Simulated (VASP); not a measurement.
# Be (Pm-3m) in VASP: notebook, part 2 of 2

VASP 6.6.1. Earlier steps stand in the parts before.

### 4 Electric field gradients, PBEsol

This run uses another cell than the first one, of 10.26 Å³/atom, 1.042 times its volume.

The input, INCAR:

```
  PREC = Accurate
  ENCUT = 520
  EDIFF = 1E-8
  ISMEAR = -1
  SIGMA = 0.05
  LREAL = F
  LASPH = T
  NELM = 120
  ALGO = Normal
  ISIF = 2
  LWAVE = F
  LCHARG = F
  GGA = PS
  LEFG = T
  NBANDS = 7
  GGA_COMPAT = F
```

The input, KPOINTS:

```
regular mesh
0
Gamma
  15 15 15
```

The input, POSCAR:

```
Be
1.0
    2.1729507032      0.0000000000      0.0000000000
    0.0000000000      2.1729507032      0.0000000000
    0.0000000000      0.0000000000      2.1729507032
Be
1
Direct
    0.0000000000      0.0000000000      0.0000000000
```

Potentials or basis: VASP PAW PBE potentials, release 64 (Be).

Command:

```console
$ cat potpaw_PBE.64/Be/POTCAR > POTCAR
$ mpirun -np 1 vasp_std > vasp.out
```

OUTCAR:

```text
PREC = Accurate
   ENCUT = 520
   EDIFF = 1E-8
   ISMEAR = -1
   LREAL = F
   LASPH = T
   NELM = 120
   ISIF = 2
   GGA = PS

 ion  position               nearest neighbor table
   1  0.000  0.000  0.000-

  LATTYP: Found a simple cubic cell.
 ALAT       =     2.1729507032

  Lattice vectors:

 A1 = (   2.1729507032,   0.0000000000,   0.0000000000)
 A2 = (   0.0000000000,   2.1729507032,   0.0000000000)
 A3 = (   0.0000000000,   0.0000000000,   2.1729507032)

Analysis of symmetry for initial positions (statically):
[... 443 lines left out ...]

  FREE ENERGIE OF THE ION-ELECTRON SYSTEM (eV)
  ---------------------------------------------------
  free  energy   TOTEN  =        -2.9770294784 eV

  energy  without entropy=       -2.9733862034  energy(sigma->0) =       -2.97520784

 Electric field gradients (V/A^2)
---------------------------------------------------------------------
 ion       V_xx      V_yy      V_zz      V_xy      V_xz      V_yz
---------------------------------------------------------------------
   1      -0.000    -0.000     0.000     0.000    -0.000    -0.000
---------------------------------------------------------------------

 Electric field gradients after diagonalization (V/A^2)
 (convention: |V_zz| > |V_xx| > |V_yy|)
----------------------------------------------------------------------
 ion       V_xx      V_yy      V_zz     asymmetry (V_yy - V_xx)/ V_zz
----------------------------------------------------------------------
   1      -0.000    -0.000     0.000       0.476
----------------------------------------------------------------------

           NMR quadrupolar parameters

 Cq : quadrupolar parameter    Cq=e*Q*V_zz/h
 eta: asymmetry parameters     (V_yy - V_xx)/ V_zz
 Q  : nuclear electric quadrupole moment in mb (millibarn)
----------------------------------------------------------------------
 ion       Cq(MHz)       eta       Q (mb)
----------------------------------------------------------------------
   1       0.000       0.476       1.000
----------------------------------------------------------------------
```

OSZICAR:

```text
N       E                     dE             d eps       ncg     rms          rms(c)
DAV:   1    -0.203140618042E+01   -0.20314E+01   -0.10752E+03  1764   0.230E+02
DAV:   2    -0.298232666808E+01   -0.95092E+00   -0.92848E+00  2303   0.218E+01
DAV:   3    -0.298452268411E+01   -0.21960E-02   -0.21944E-02  1932   0.921E-01
DAV:   4    -0.298452303331E+01   -0.34920E-06   -0.34930E-06  2436   0.117E-02
DAV:   5    -0.298452303294E+01    0.37289E-09   -0.41959E-10  1939   0.714E-05    0.559E-01
DAV:   6    -0.297929973965E+01    0.52233E-02   -0.32942E-04  1890   0.178E-01    0.339E-01
DAV:   7    -0.297702899297E+01    0.22707E-02   -0.40566E-04  1736   0.196E-01    0.604E-03
DAV:   8    -0.297702908697E+01   -0.94007E-07   -0.65588E-07  2303   0.484E-03    0.185E-03
DAV:   9    -0.297702949278E+01   -0.40581E-06   -0.15471E-07  1960   0.214E-03    0.247E-04
DAV:  10    -0.297702947665E+01    0.16132E-07   -0.13769E-09  1638   0.223E-04    0.493E-05
DAV:  11    -0.297702947843E+01   -0.17859E-08   -0.57778E-11  1092   0.455E-05
   1 F= -.29770295E+01 E0= -.29752078E+01  d E =-.364328E-02
```

It took 4.5 s on 1 thread of Intel Xeon Platinum 8259CL at 2.50GHz (Skylake/Cascade Lake), shared host; peak memory 0.11 GiB.

Results:

| Item | Value |
| --- | --- |
| Free energy | -2.9770 eV |
| Pressure | -0.6 GPa |
| Band gap on the k mesh | zero (band 1 reaches 9.66 eV, above the bottom of band 2 at 3.28 eV) |

Caveat: without QUAD_EFG the Cq values of the log hold for a quadrupole moment of 1 mb, not for the nuclei; the PAW data sets were made with another functional, which shifts forces and pressure a little.

### 5 Electric field gradients, PBEsol (functional pbesol, volume scaled by 1.04)

The input, INCAR:

```
PREC = Accurate
ENCUT = 520
EDIFF = 1E-8
ISMEAR = -1
SIGMA = 0.05
LREAL = F
LASPH = T
NELM = 120
ALGO = Normal
ISIF = 2
LWAVE = F
LCHARG = F
GGA = PS
LEFG = T
NBANDS = 7
GGA_COMPAT = F
```

KPOINTS is that of step 4.

The input, POSCAR:

```
Be
1.0
    2.2015454390      0.0000000000      0.0000000000
    0.0000000000      2.2015454390      0.0000000000
    0.0000000000      0.0000000000      2.2015454390
Be
1
Direct
    0.0000000000      0.0000000000      0.0000000000
```

Potentials or basis: VASP PAW PBE potentials, release 64 (Be).

Command:

```console
$ cat potpaw_PBE.64/Be/POTCAR > POTCAR
$ mpirun -np 1 vasp_std > vasp.out
```

OUTCAR:

```text
PREC = Accurate
   ENCUT = 520
   EDIFF = 1E-8
   ISMEAR = -1
   LREAL = F
   LASPH = T
   NELM = 120
   ISIF = 2
   GGA = PS

 ion  position               nearest neighbor table
   1  0.000  0.000  0.000-

  LATTYP: Found a simple cubic cell.
 ALAT       =     2.2015454390

  Lattice vectors:

 A1 = (   2.2015454390,   0.0000000000,   0.0000000000)
 A2 = (   0.0000000000,   2.2015454390,   0.0000000000)
 A3 = (   0.0000000000,   0.0000000000,   2.2015454390)

Analysis of symmetry for initial positions (statically):
=====================================================================
 Subroutine PRICEL returns:
 Original cell was already a primitive cell.

 Routine SETGRP: Setting up the symmetry group for a
 simple cubic supercell.

 Subroutine GETGRP returns: Found 48 space group operations
 (whereof 48 operations were pure point group operations)
 out of a pool of 48 trial point group operations.

The static configuration has the point symmetry O_h .

Analysis of symmetry for dynamics (positions and initial velocities):
=====================================================================
 Subroutine PRICEL returns:
 Original cell was already a primitive cell.

 Routine SETGRP: Setting up the symmetry group for a
 simple cubic supercell.

 Subroutine GETGRP returns: Found 48 space group operations
 (whereof 48 operations were pure point group operations)
 out of a pool of 48 trial point group operations.

The dynamic configuration has the point symmetry O_h .

 Subroutine INISYM returns: Found 48 space group operations
 (whereof 48 operations are pure point group operations),
[... 150 lines left out ...]
      1      -4.9702      2.00000
      2      17.6646      0.00000
      3      17.6646      0.00000
      4      17.6646      0.00000
      5      23.2792      0.00000
      6      23.2792      0.00000
      7      31.5818      0.00000
[... 221 lines left out ...]
 k-point    24 :       0.3333    0.2000    0.0000
  band No.  band energies     occupation
      1      -1.3161      2.00000
      2       6.9526      0.00000
      3      14.7848      0.00000
      4      20.8566      0.00000
      5      23.6654      0.00000
      6      30.8928      0.00000
      7      36.0315      0.00000

 [... further k-points ...]

------------------------ aborting loop because EDIFF is reached ----------------------------------------

  FORCE on cell =-STRESS in cart. coord.  units (eV):
  Direction    XX          YY          ZZ          XY          YZ          ZX
  --------------------------------------------------------------------------------------
  -------------------------------------------------------------------------------------
  Total       -0.2186196     -0.2186196     -0.2186196      0.0000000     -0.0000000      0.0000000
  in kB      -32.8259064    -32.8259064    -32.8259064      0.0000000     -0.0000000      0.0000000
  external PRESSURE =     -32.8259064 kB  Pullay stress =       0.0000000 kB

 VOLUME and BASIS-vectors are now :
 -----------------------------------------------------------------------------
  energy-cutoff  :      520.00
  volume of cell :       10.67
      direct lattice vectors                 reciprocal lattice vectors
     2.201545439  0.000000000  0.000000000     0.454226373  0.000000000  0.000000000
     0.000000000  2.201545439  0.000000000     0.000000000  0.454226373  0.000000000
     0.000000000  0.000000000  2.201545439     0.000000000  0.000000000  0.454226373

 POSITION                                       TOTAL-FORCE (eV/Angst)
 -----------------------------------------------------------------------------------
      0.00000      0.00000      0.00000         0.000000      0.000000      0.000000
 -----------------------------------------------------------------------------------
    total drift:                               -0.000000     -0.000000     -0.000000

  FREE ENERGIE OF THE ION-ELECTRON SYSTEM (eV)
  ---------------------------------------------------
  free  energy   TOTEN  =        -2.9720069618 eV

  energy  without entropy=       -2.9684828837  energy(sigma->0) =       -2.97024492

 Electric field gradients (V/A^2)
---------------------------------------------------------------------
 ion       V_xx      V_yy      V_zz      V_xy      V_xz      V_yz
---------------------------------------------------------------------
   1       0.000     0.000     0.000     0.000    -0.000    -0.000
---------------------------------------------------------------------

 Electric field gradients after diagonalization (V/A^2)
 (convention: |V_zz| > |V_xx| > |V_yy|)
----------------------------------------------------------------------
 ion       V_xx      V_yy      V_zz     asymmetry (V_yy - V_xx)/ V_zz
----------------------------------------------------------------------
   1       0.000     0.000     0.000      -0.036
----------------------------------------------------------------------

           NMR quadrupolar parameters

 Cq : quadrupolar parameter    Cq=e*Q*V_zz/h
 eta: asymmetry parameters     (V_yy - V_xx)/ V_zz
 Q  : nuclear electric quadrupole moment in mb (millibarn)
----------------------------------------------------------------------
 ion       Cq(MHz)       eta       Q (mb)
----------------------------------------------------------------------
   1       0.000      -0.036       1.000
----------------------------------------------------------------------
```

It took 5.1 s on 1 thread of Intel Xeon Platinum 8259CL at 2.50GHz (Skylake/Cascade Lake), shared host; peak memory 0.11 GiB.

What came out:

```
Free energy            : -2.9720 eV
Pressure               : -3.3 GPa
Band gap on the k mesh : zero (band 1 reaches 9.25 eV, above the bottom of band 2 at 2.96 eV)
```

Caveat: the cell differs from its parent crystal (functional pbesol, volume scaled by 1.04); without QUAD_EFG the Cq values of the log hold for a quadrupole moment of 1 mb, not for the nuclei; the PAW data sets were made with another functional, which shifts forces and pressure a little.

### 6 Electric field gradients, r2SCAN (functional r2scan, volume scaled by 0.96)

The input, POSCAR:

```
Be
1.0
    2.1435829045      0.0000000000      0.0000000000
    0.0000000000      2.1435829045      0.0000000000
    0.0000000000      0.0000000000      2.1435829045
Be
1
Direct
    0.0000000000      0.0000000000      0.0000000000
```

The input, INCAR.step1:

```
ALGO = Normal
EDIFF = 1E-5
ENCUT = 580
GGA = PE
GGA_COMPAT = False
ISMEAR = -1
LASPH = True
LCHARG = False
LREAL = False
LWAVE = True
NBANDS = 7
NELM = 120
PREC = Accurate
SIGMA = 0.05
```

The input, INCAR.step2:

```
ALGO = Normal
EDIFF = 1E-8
ENCUT = 580
GGA_COMPAT = False
ISIF = 2
ISMEAR = -1
ISTART = 1
LASPH = True
LCHARG = False
LEFG = True
LMIXTAU = True
LREAL = False
LWAVE = False
METAGGA = R2SCAN
NBANDS = 7
NELM = 120
PREC = Accurate
SIGMA = 0.05
```

The input, KPOINTS:

```
k-points
0
Gamma
  15 15 15
```

Potentials or basis: VASP PAW PBE potentials, release 64 (Be).

Command:

```console
$ cat potpaw_PBE.64/Be/POTCAR > POTCAR
$ cp INCAR.step1 INCAR
$ mpirun -np 1 vasp_std > vasp.out
$ cp INCAR.step2 INCAR
$ mpirun -np 1 vasp_std > vasp.out
```

OUTCAR:

```text
EDIFF = 1E-8
   ENCUT = 580
   ISIF = 2
   ISMEAR = -1
   ISTART = 1
   LASPH = True
   LREAL = False
   METAGGA = R2SCAN
   NELM = 120
   PREC = Accurate

 ion  position               nearest neighbor table
   1  0.000  0.000  0.000-

  LATTYP: Found a simple cubic cell.
 ALAT       =     2.1435829045

  Lattice vectors:

 A1 = (   2.1435829045,   0.0000000000,   0.0000000000)
 A2 = (   0.0000000000,   2.1435829045,   0.0000000000)
 A3 = (   0.0000000000,   0.0000000000,   2.1435829045)

Analysis of symmetry for initial positions (statically):
=====================================================================
 Subroutine PRICEL returns:
 Original cell was already a primitive cell.

 Routine SETGRP: Setting up the symmetry group for a
 simple cubic supercell.

[... 421 lines left out ...]
  external PRESSURE =      31.5132995 kB  Pullay stress =       0.0000000 kB

 VOLUME and BASIS-vectors are now :
 -----------------------------------------------------------------------------
  energy-cutoff  :      580.00
  volume of cell :        9.85
      direct lattice vectors                 reciprocal lattice vectors
     2.143582905  0.000000000  0.000000000     0.466508665  0.000000000  0.000000000
     0.000000000  2.143582905  0.000000000     0.000000000  0.466508665  0.000000000
     0.000000000  0.000000000  2.143582905     0.000000000  0.000000000  0.466508665

 POSITION                                       TOTAL-FORCE (eV/Angst)
 -----------------------------------------------------------------------------------
      0.00000      0.00000      0.00000         0.000000      0.000000      0.000000
 -----------------------------------------------------------------------------------
    total drift:                               -0.000000      0.000000     -0.000000

  FREE ENERGIE OF THE ION-ELECTRON SYSTEM (eV)
  ---------------------------------------------------
  free  energy   TOTEN  =        -3.2760535733 eV

  energy  without entropy=       -3.2725932689  energy(sigma->0) =       -3.27432342

 Electric field gradients (V/A^2)
---------------------------------------------------------------------
 ion       V_xx      V_yy      V_zz      V_xy      V_xz      V_yz
---------------------------------------------------------------------
   1      -0.000    -0.000     0.000    -0.000     0.000    -0.000
---------------------------------------------------------------------

 Electric field gradients after diagonalization (V/A^2)
 (convention: |V_zz| > |V_xx| > |V_yy|)
----------------------------------------------------------------------
 ion       V_xx      V_yy      V_zz     asymmetry (V_yy - V_xx)/ V_zz
----------------------------------------------------------------------
   1      -0.000    -0.000     0.000       0.018
----------------------------------------------------------------------

           NMR quadrupolar parameters

 Cq : quadrupolar parameter    Cq=e*Q*V_zz/h
 eta: asymmetry parameters     (V_yy - V_xx)/ V_zz
 Q  : nuclear electric quadrupole moment in mb (millibarn)
----------------------------------------------------------------------
 ion       Cq(MHz)       eta       Q (mb)
----------------------------------------------------------------------
   1       0.000       0.018       1.000
----------------------------------------------------------------------
```

OUTCAR.step1:

```text
EDIFF = 1E-5
   ENCUT = 580
   GGA = PE
   ISMEAR = -1
   LASPH = True
[... 455 lines left out ...]

 POSITION                                       TOTAL-FORCE (eV/Angst)
 -----------------------------------------------------------------------------------
      0.00000      0.00000      0.00000         0.000000      0.000000      0.000000
 -----------------------------------------------------------------------------------
    total drift:                               -0.000000     -0.000000     -0.000000

  FREE ENERGIE OF THE ION-ELECTRON SYSTEM (eV)
  ---------------------------------------------------
  free  energy   TOTEN  =        -2.7584767546 eV

  energy  without entropy=       -2.7548519651  energy(sigma->0) =       -2.75666436
```

Wall time 29 s (1 thread of Intel Xeon Platinum 8259CL at 2.50GHz (Skylake/Cascade Lake), shared host); peak memory 0.12 GiB.

What came out:

* Free energy: -3.2761 eV
* Pressure: 3.2 GPa
* Band gap on the k mesh: zero (band 1 reaches 10.77 eV, above the bottom of band 2 at 3.56 eV)

Levels at points of the mesh, in eV from the Fermi level:
```csv
k point,band 1,band 2,band 3,band 4
"(0.00, 0.00, 0.00)",-10.83,15.10,15.10,15.10
```

Caveat: the cell differs from its parent crystal (functional r2scan, volume scaled by 0.96); without QUAD_EFG the Cq values of the log hold for a quadrupole moment of 1 mb, not for the nuclei; the PAW data sets were made with another functional, which shifts forces and pressure a little.

### 7 Summary

```csv
level,potentials or basis,cell,cutoff (eV),gap on the mesh (eV),pressure (GPa)
LDA,"VASP PAW LDA potentials, release 64 (Be)","a = 2.144 Å, 1 atom",520,none,-0.2
LDA,"VASP PAW LDA potentials, release 64 (Be)","a = 2.173 Å, 1 atom",520,none,-3.2
PBEsol,"VASP PAW PBE potentials, release 64 (Be)","a = 2.173 Å, 1 atom",520,none,-0.6
PBEsol,"VASP PAW PBE potentials, release 64 (Be)","a = 2.202 Å, 1 atom",520,none,-3.3
r2SCAN,"VASP PAW PBE potentials, release 64 (Be)","a = 2.144 Å, 1 atom",580,none,3.2
```

Alike in all rows: task electric field gradients; no spin polarisation; k mesh 15 × 15 × 15; smearing fermi-dirac 0.05 eV.

Caveats: the PAW data sets were made with another functional, which shifts forces and pressure a little (some runs).

Total energies depend on the potentials used, so only differences within one code and one set of settings carry meaning.
